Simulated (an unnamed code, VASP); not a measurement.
## One calculation of K2S, two programs

File INCAR:

```
ALGO = Normal ; EDIFF = 1E-8
ENCUT = 400 ; GGA = PE
GGA_COMPAT = False ; ISIF = 2
ISMEAR = -1 ; LASPH = True
LCHARG = False ; LEFG = True
LREAL = False ; LWAVE = False
NBANDS = 19 ; NELM = 120
PREC = Accurate ; SIGMA = 0.03
```

Contents of KPOINTS:

```
k-points
0
Gamma
  10 10 10
```

The input POSCAR:

```
K2S
1.0
    0.0000000000      3.7062821734      3.7062821734
    3.7062821734      0.0000000000      3.7062821734
    3.7062821734      3.7062821734      0.0000000000
S K
1 2
Direct
    0.0000000000      0.0000000000      0.0000000000
    0.2500000000      0.2500000000      0.2500000000
    0.7500000000      0.7500000000      0.7500000000
```

Input for the unnamed code:

```yaml
crystal:
  lattice:
    - [0.0, 3.7062821734, 3.7062821734]
    - [3.7062821734, 0.0, 3.7062821734]
    - [3.7062821734, 3.7062821734, 0.0]
  atoms:
    - { symbol: S, position: [0.0, 0.0, 0.0] }
    - { symbol: K, position: [0.25, 0.25, 0.25] }
    - { symbol: K, position: [0.75, 0.75, 0.75] }
kpoints:
  mp_grid: { grid: [10, 10, 10] }
scf:
  occupations: { method: fermi_dirac, width: 0.03 }
hamiltonian:
  xc: pbe
  pseudopotentials: { kind: paw }
output:
  forces: true
  stress: true
  eigenvalues: true
  efg: { contact_densities: true }
```

Change from the starting cell: volume scaled by 0.98, PAW files.

Alike in both runs: task electric field gradients; functional PBE; k mesh 10 × 10 × 10; occupations fermi-dirac, width 0.03 eV; no spin polarisation.

|  | VASP | unnamed code |
| --- | --- | --- |
| version | VASP 6.6.1 | unnamed code |
| potentials or method | VASP PAW PBE potentials, release 64 (S, K_sv) | PAW with the unnamed code's default frozen-core files, scalar-relativistic |
| plane-wave cutoff (eV) | 400 | 420 |
| valence electrons in the cell | 24 | 24 |

```tsv
	VASP	unnamed code	unnamed code less VASP
gap on the k mesh at the Fermi level (eV)	2.37	2.37	+0.002
pressure (GPa)	0.4	0.4	-0.05
```

The functional is the same, so the differences come from potentials, cutoffs and numerics.

How long it took:

- unnamed code: 20 s of wall time on 1 thread of an Intel Xeon at 2.5 GHz (Skylake/Cascade Lake), started by `dft run input.yaml --threads 1 --pin off --max-ram 4096MiB --backend cpu --events-out ev --progress --plain --runs-dir out`.

Each time is that of a single run on a host shared with other jobs, which can slow it. A run may also have computed things that aren't shown. The unnamed code was a development build.
